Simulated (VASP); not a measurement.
# WS2 in VASP: further runs

WS2 is run at these levels: PBEsol; tasks: single point.

Everything below comes from runs of VASP 6.6.1. Logs are shortened: lines on timing, memory, paths and dates and some standing lists are left out, and cuts for length are marked.

### 1 The cell of the first run

The cell holds a slab with vacuum, 6 atoms: a = 3.126 Å, b = 3.126 Å, c = 23.240 Å, α = 90.00°, β = 90.00°, γ = 120.00°.

### 2 Single point, PBEsol

The input, INCAR:

```
  PREC = Accurate
  ENCUT = 500
  EDIFF = 1E-6
  ISMEAR = 1
  SIGMA = 0.15
  LREAL = False
  LASPH = True
  NELM = 120
  ALGO = Normal
  ISIF = 2
  LWAVE = False
  LCHARG = False
  GGA = PS
  NBANDS = 35
  GGA_COMPAT = False
```

The input, KPOINTS:

```
regular mesh
0
Gamma
  8 8 1
```

The input, POSCAR:

```
WS2
1.0
    3.1255816545      0.0000000000      0.0000000000
   -1.5627903363      2.7068322704      0.0000000000
    0.0000000000      0.0000000000     23.2402746465
W S
2 4
Direct
    0.3333333333      0.6666666667      0.6373180000
    0.6666666667      0.3333333333      0.3626820000
    0.3333333333      0.6666666667      0.2968160000
    0.6666666667      0.3333333333      0.5714420000
    0.3333333333      0.6666666667      0.4285580000
    0.6666666667      0.3333333333      0.7031840000
```

Potentials or basis: VASP PAW PBE potentials, release 64 (W_sv, S).

On the command line:

```
$ cat potpaw_PBE.64/W_sv/POTCAR potpaw_PBE.64/S/POTCAR > POTCAR
$ mpirun -np 1 vasp_std > vasp.out
```

OUTCAR:

```text
PREC = Accurate
   ENCUT = 500
   EDIFF = 1E-6
   ISMEAR = 1
   LREAL = False
   LASPH = True
   NELM = 120
   ISIF = 2
   GGA = PS

 ion  position               nearest neighbor table
   1  0.333  0.667  0.637-   6 2.37   6 2.37   6 2.37   4 2.37   4 2.37   4 2.37
   2  0.667  0.333  0.363-   3 2.37   3 2.37   3 2.37   5 2.37   5 2.37   5 2.37
   3  0.333  0.667  0.297-   2 2.37   2 2.37   2 2.37
   4  0.667  0.333  0.571-   1 2.37   1 2.37   1 2.37
   5  0.333  0.667  0.429-   2 2.37   2 2.37   2 2.37
   6  0.667  0.333  0.703-   1 2.37   1 2.37   1 2.37

  LATTYP: Found a hexagonal cell.
 ALAT       =     3.1255816545
 C/A-ratio  =     7.4355039207

  Lattice vectors:

 A1 = (   3.1255816545,   0.0000000000,   0.0000000000)
 A2 = (  -1.5627903363,   2.7068322704,   0.0000000000)
 A3 = (   0.0000000000,   0.0000000000,  23.2402746465)

Analysis of symmetry for initial positions (statically):
=====================================================================
 Subroutine PRICEL returns:
 Original cell was already a primitive cell.

 Routine SETGRP: Setting up the symmetry group for a
 hexagonal supercell.

 Subroutine GETGRP returns: Found 12 space group operations
 (whereof 12 operations were pure point group operations)
 out of a pool of 24 trial point group operations.

The static configuration has the point symmetry D_3d.

Analysis of symmetry for dynamics (positions and initial velocities):
=====================================================================
 Subroutine PRICEL returns:
 Original cell was already a primitive cell.

 Routine SETGRP: Setting up the symmetry group for a
 hexagonal supercell.

 Subroutine GETGRP returns: Found 12 space group operations
 (whereof 12 operations were pure point group operations)
 out of a pool of 24 trial point group operations.

The dynamic configuration has the point symmetry D_3d.

 Subroutine INISYM returns: Found 12 space group operations
 (whereof 12 operations are pure point group operations),
 and found     1 'primitive' translations

----------------------------------------------------------------------------------------

                                     Primitive cell

  volume of cell :     196.6226

  direct lattice vectors                    reciprocal lattice vectors
     3.125581654  0.000000000  0.000000000     0.319940450  0.184717704  0.000000000
    -1.562790336  2.706832270  0.000000000     0.000000000  0.369435525  0.000000000
     0.000000000  0.000000000 23.240274647     0.000000000  0.000000000  0.043028751

[... 81 lines left out ...]
   NFREE  =      0    steps in history (QN), initial steepest desc. (CG)
   ISIF   =      2    stress and relaxation
   ISYM   =      2    0-nonsym 1-usesym 2-fastsym
   POTIM  = 0.5000    time-step for ionic-motion
   TEBEG  =    0.0;   TEEND  =   0.0 temperature during run
   PSTRESS=    0.0 pullay stress
   NELECT =      52.0000    total number of electrons
   NUPDOWN=      -1.0000    fix difference up-down
   EMIN   =  10.00;   EMAX   =-10.00  energy-range for DOS
   EFERMI =   0.00;   METHOD = LEGACY
   ISMEAR =     1;   SIGMA  =   0.15  broadening in eV -4-tet -1-fermi 0-gaus
   EFERMI_NEDOS =   21; number of points for ismear=-14 and -15
   IALGO  =     38    algorithm
   IMIX   =      4    mixing-type and parameters
     AMIX     =   0.40;   BMIX     =  1.00
     AMIX_MAG =   1.60;   BMIX_MAG =  1.00
  volume/ion in A,a.u.               =      32.77       221.15
  Fermi-wavevector in a.u.,A,eV,Ry     =   1.050828  1.985776 15.024078  1.104239
  Thomas-Fermi vector in A             =   2.185846
   LORBIT       =      0    0 simple, 1 ext, 2 COOP (PROOUT), +10 PAW based schemes
   GGA     = PS    functional components
   LHFCALC =     F    Hartree Fock is set to
   AEXX    =    0.0000 exact exchange contribution
   IVDW    =     0    specifies the selected vdW correction
   LEPSILON=     F    determine dielectric tensor
   LRPA    =     F    only Hartree local field effects (RPA)
 non-spin polarized calculation
 Methfessel and Paxton  Order N= 1 SIGMA  =   0.15
  energy-cutoff  :      500.00
  volume of cell :      196.62
 maximum number of plane-waves:      5014
 NGX is ok and might be reduce to    24

 number of electron      51.9999994 magnetization

 Free energy of the ion-electron system (eV)
  ---------------------------------------------------
  ext. energy  EPLUGINS =         0.00000000
  ---------------------------------------------------
  free energy    TOTEN  =       -50.42798352 eV

  energy without entropy =      -50.42812888  energy(sigma->0) =      -50.42803197

 E-fermi :   1.4764     XC(G=0):  -6.3555

 val. band max:        1.3507183740   @ k =   0.0000   0.0000   0.0000
 cond. band min:       3.0958700282   @ k =   0.2500   0.1250   0.0000
 fundamental gap:      1.7451516543
 Fermi energy:         1.4763914447

 k-point     1 :       0.0000    0.0000    0.0000
  band No.  band energies     occupation
      1     -72.8234      2.00000
      2     -72.8234      2.00000
      3     -37.1422      2.00000
      4     -37.1422      2.00000
      5     -36.9334      2.00000
      6     -36.9334      2.00000
[... 369 lines left out ...]
     34       6.8482      0.00000
     35       7.4718      0.00000

------------------------ aborting loop because EDIFF is reached ----------------------------------------

  FORCE on cell =-STRESS in cart. coord.  units (eV):
  Direction    XX          YY          ZZ          XY          YZ          ZX
  --------------------------------------------------------------------------------------
  -------------------------------------------------------------------------------------
  Total        3.6248934      3.6248912      5.8644713      0.0000007      0.0000000      0.0000000
  in kB       29.5374076     29.5373892     47.7865852      0.0000054      0.0000000      0.0000000
  external PRESSURE =      35.6204607 kB  Pullay stress =       0.0000000 kB

 VOLUME and BASIS-vectors are now :
 -----------------------------------------------------------------------------
  energy-cutoff  :      500.00
  volume of cell :      196.62
      direct lattice vectors                 reciprocal lattice vectors
     3.125581654  0.000000000  0.000000000     0.319940450  0.184717704  0.000000000
    -1.562790336  2.706832270  0.000000000     0.000000000  0.369435525  0.000000000
     0.000000000  0.000000000 23.240274647     0.000000000  0.000000000  0.043028751

 POSITION                                       TOTAL-FORCE (eV/Angst)
 -----------------------------------------------------------------------------------
      0.00000      1.80455     14.81145        -0.000000      0.000000      0.009485
      1.56279      0.90228      8.42883         0.000000     -0.000000     -0.009485
      0.00000      1.80455      6.89809         0.000000      0.000000     -0.967841
      1.56279      0.90228     13.28047         0.000000     -0.000000     -0.985484
      0.00000      1.80455      9.95981         0.000000      0.000000      0.985484
      1.56279      0.90228     16.34219        -0.000000      0.000000      0.967841
 -----------------------------------------------------------------------------------
    total drift:                               -0.000000     -0.000000      0.000000

  FREE ENERGIE OF THE ION-ELECTRON SYSTEM (eV)
  ---------------------------------------------------
  free  energy   TOTEN  =       -50.4279835173 eV

  energy  without entropy=      -50.4281288826  energy(sigma->0) =      -50.42803197
```

OSZICAR:

```text
N       E                     dE             d eps       ncg     rms          rms(c)
DAV:   1     0.485876340123E+03    0.48588E+03   -0.27481E+04   812   0.130E+03
DAV:   2    -0.206710621312E+02   -0.50655E+03   -0.49310E+03   874   0.350E+02
DAV:   3    -0.519852433809E+02   -0.31314E+02   -0.31023E+02   885   0.862E+01
[... 14 lines left out ...]
DAV:  18    -0.504279363905E+02   -0.24227E-04   -0.30764E-06   636   0.526E-03    0.612E-03
DAV:  19    -0.504279642019E+02   -0.27811E-04   -0.12790E-06   609   0.391E-03    0.524E-03
DAV:  20    -0.504279737635E+02   -0.95615E-05   -0.38686E-07   588   0.218E-03    0.240E-03
DAV:  21    -0.504279830195E+02   -0.92560E-05   -0.70581E-07   588   0.198E-03    0.306E-03
DAV:  22    -0.504279835173E+02   -0.49784E-06   -0.54119E-08   460   0.111E-03
   1 F= -.50427984E+02 E0= -.50428032E+02  d E =0.145365E-03
```

It took 1.9 min on 1 thread of Intel Xeon 8481C, shared host; peak memory 0.32 GiB.

Results:

```yaml
Free_energy: -50.4280 eV
Largest_force: 0.985 eV/Å
Band_gap_on_the_k_mesh: 1.75 eV (least direct gap 2.39 eV)
```

Forces in eV/Å, atoms in the order of the input:
```
W    0.000  0.000  0.009
W    0.000  0.000 -0.009
S    0.000  0.000 -0.968
S    0.000  0.000 -0.985
S    0.000  0.000  0.985
S    0.000  0.000  0.968
```

Caveat: there is no dipole correction, which matters where the two faces differ; the PAW data sets were made with another functional, which shifts forces and pressure a little; spin-orbit coupling is left out, which moves the levels of the heavy elements.

### 3 Single point, PBEsol

This run uses another cell than the first one.

The input, INCAR:

```
PREC = Accurate ; ENCUT = 500
EDIFF = 1E-6 ; ISMEAR = 1
SIGMA = 0.15 ; LREAL = False
LASPH = True ; NELM = 120
ALGO = Normal ; ISIF = 2
LWAVE = False ; LCHARG = False
GGA = PS ; NBANDS = 35
GGA_COMPAT = False
```

The input, KPOINTS:

```
Automatic mesh
0
Gamma
  8 8 1
```

POSCAR: that of step 2 with these lines changed.

```diff
@@ -2,5 +2,5 @@
 1.0
-    3.1255816545      0.0000000000      0.0000000000
-   -1.5627903363      2.7068322704      0.0000000000
-    0.0000000000      0.0000000000     23.2402746465
+    3.2659264939      0.0000000000      0.0000000000
+   -1.6329627340      2.8283744288      0.0000000000
+    0.0000000000      0.0000000000     24.2838092506
 W S
```

Potentials or basis: VASP PAW PBE potentials, release 64 (W_sv, S).

On the command line:

```
$ cat potpaw_PBE.64/W_sv/POTCAR potpaw_PBE.64/S/POTCAR > POTCAR
$ mpirun -np 1 vasp_std > vasp.out
```

Run time: 2.7 min. Hardware: 1 thread of Intel Xeon (Emerald Rapids), shared host; peak memory 0.33 GiB.

It converged, with:

- Free energy: -50.0567 eV
- Largest force: 1.321 eV/Å
- Band gap on the k mesh: 1.60 eV (least direct gap 2.00 eV)

Forces on the atoms (eV/Å):
```
W    0.000  0.000  0.004
W    0.000  0.000 -0.004
S    0.000  0.000  1.321
S    0.000  0.000  1.290
S    0.000  0.000 -1.290
S    0.000  0.000 -1.321
```

Levels at points of the mesh, in eV from the valence-band top:
| k point | band 23 | band 24 | band 25 | band 26 | band 27 | band 28 | band 29 | band 30 |
| --- | --- | --- | --- | --- | --- | --- | --- | --- |
| (0.00, 0.00, 0.00) | -1.83 | -1.83 | -0.38 | 0.00 | 2.39 | 2.39 | 2.39 | 2.39 |
| (0.50, 0.00, 0.00) | -1.58 | -1.54 | -1.15 | -1.11 | 2.27 | 2.28 | 2.67 | 2.73 |

Caveat: there is no dipole correction, which matters where the two faces differ; the PAW data sets were made with another functional, which shifts forces and pressure a little; spin-orbit coupling is left out, which moves the levels of the heavy elements.
